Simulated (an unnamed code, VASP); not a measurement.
**C: VASP beside the unnamed code**

File POSCAR:

```
C
1.0
   -2.4513858877     -1.4485406264      3.3249206193
    2.4152285960     -1.4122119857      3.3137793039
    0.0133828799      2.8430284919      3.3118409181
C
8
Direct
    0.1395768237      0.1774802606      0.1794146122
    0.6904465629      0.6944003712      0.1505063602
    0.6758184586      0.2252782667      0.6154455060
    0.1958535432      0.5736058853      0.6736128470
    0.8685755664      0.8246471457      0.8621664612
    0.3029540046      0.3463003141      0.8309217393
    0.3016972168      0.8819841502      0.2917173647
    0.8250778237      0.2763036063      0.3962151094
```

The input INCAR.step1:

```
SYSTEM = C
PREC = Accurate
ENCUT = 520
ISMEAR = 0
SIGMA = 0.05
LREAL = .FALSE.
LASPH = .TRUE.
NELM = 60
NBANDS = 26
GGA = PE
ALGO = Normal
EDIFF = 1E-4
LWAVE = .TRUE.
LCHARG = .FALSE.
```

The input INCAR.step2:

```
SYSTEM = C
PREC = Accurate
ENCUT = 520
EDIFF = 1E-6
ISMEAR = 0
SIGMA = 0.05
LREAL = .FALSE.
LASPH = .TRUE.
NELM = 60
ALGO = Normal
ISIF = 2
LWAVE = .FALSE.
LCHARG = .FALSE.
METAGGA = R2SCAN
LMIXTAU = .TRUE.
NBANDS = 26
ISTART = 1
```

KPOINTS

```
regular mesh
0
G
  6 6 6
  0 0 0
```

Input for the unnamed code:

```yaml
crystal:
  lattice:
    - [-2.4513858877, -1.4485406264, 3.3249206193]
    - [2.415228596, -1.4122119857, 3.3137793039]
    - [0.0133828799, 2.8430284919, 3.3118409181]
  atoms:
    - { symbol: C, position: [0.1395768237, 0.1774802606, 0.1794146122] }
    - { symbol: C, position: [0.6904465629, 0.6944003712, 0.1505063602] }
    - { symbol: C, position: [0.6758184586, 0.2252782667, 0.615445506] }
    - { symbol: C, position: [0.1958535432, 0.5736058853, 0.673612847] }
    - { symbol: C, position: [0.8685755664, 0.8246471457, 0.8621664612] }
    - { symbol: C, position: [0.3029540046, 0.3463003141, 0.8309217393] }
    - { symbol: C, position: [0.3016972168, 0.8819841502, 0.2917173647] }
    - { symbol: C, position: [0.8250778237, 0.2763036063, 0.3962151094] }
basis:
  ecutwfc: 500
kpoints:
  mp_grid: { grid: [6, 6, 6] }
hamiltonian:
  xc: r2scan
scf:
  occupations: { method: gaussian, width: 0.05 }
output:
  forces: true
  stress: true
  eigenvalues: true
```

Change from the starting cell: all atoms moved at random (sigma 0.15 Å a component), cell strained at random (sigma 0.01).

Alike in both runs: task single point; functional r2SCAN; k mesh 6 × 6 × 6; occupations gaussian, width 0.05 eV; no spin polarisation.

```csv
,VASP,unnamed code
version,VASP 6.6.1,unnamed code
potentials or method,"VASP PAW PBE potentials, release 64 (C)","scalar-relativistic, plane waves, PAW"
plane-wave cutoff (eV),520,500
valence electrons in the cell,32,32
```

The unnamed code gave:

| Property | Result |
| --- | --- |
| gap on the k mesh at the Fermi level (eV) | none |
| pressure (GPa) | 90.9 |
| traceless stress, the component that is largest in VASP (GPa) | -89.29 |
| rms of the force components (eV/Å) | 24.228 |

Problem. Estimate VASP's values.

Solution. gap on the k mesh at the Fermi level (eV): none; pressure (GPa): 93.4; traceless stress, the component that is largest in VASP (GPa): -91.81; rms of the force components (eV/Å): 24.905.

VASP's potentials were made for PBE, not for r2SCAN. Atom by atom the forces differ by 0.692 eV/Å (rms over components). A gap of «none» marks a metal or a gap that the smearing closes. Both programs put the cell under a high pressure, so it lies far from rest at this level. The functional is the same, so the differences come from potentials, cutoffs and numerics.

Noted on VASP's run: the cell as given lies far from equilibrium.

How long it took:

|  | VASP | unnamed code |
| --- | --- | --- |
| wall time | not given | 75 s |
| run on | 1 core | 1 thread |
| processor | AMD EPYC 7R43 (Zen 3) | Arm Neoverse N1 |
| launch command | `mpirun -np 1 vasp_std > vasp.out` | `dft run input.yaml --threads 1 --pin off --max-ram 2560MiB --backend cpu --events-out ev --progress --plain --runs-dir out` |

Each run was timed once on a host shared with other jobs, which can slow it. A time includes anything else that the run computed. The unnamed code was a development build.
